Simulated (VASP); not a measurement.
Sc3AlP, 10 atoms in the cell. The typed cell holds 10 atoms: a = 4.861 Å, b = 4.812 Å, c = 9.786 Å, α = 89.83°, β = 89.73°, γ = 89.44°. 

| Item | Value |
| --- | --- |
| Program | VASP 6.6.1 |
| Task | relaxation of cell and atoms |
| Functional | PBE |
| Potentials or basis | VASP PAW PBE potentials, release 64 (Sc_sv, Al, P) |
| Cutoff | 600 eV |
| k mesh | 4 × 4 × 2 |
| Occupations | gaussian, width 0.2 eV |
| Spin | no spin polarisation |
| Dipole correction | no |
| Further INCAR settings | ALGO = Normal; EDIFF = 1e-06; IBRION = 2; EDIFFG = -0.025; NSW = 80; ISIF = 3 |

Potentials or basis: VASP PAW PBE potentials, release 64 (Sc_sv, Al, P).

The run is started by

```sh
$ cat potpaw_PBE.64/Sc_sv/POTCAR potpaw_PBE.64/Al/POTCAR potpaw_PBE.64/P/POTCAR > POTCAR
$ mpirun -np 1 vasp_std > vasp.out
```

Hardware: 1 thread of AMD EPYC 7R13 Processor (Zen 3), on a shared host.

How long does it take, and how much memory?

Wall time 87 min on 1 thread of AMD EPYC 7R13 Processor (Zen 3) (shared host), peak memory 0.48 GiB. Counts: scf iterations 174, k points 20, ion steps 21.
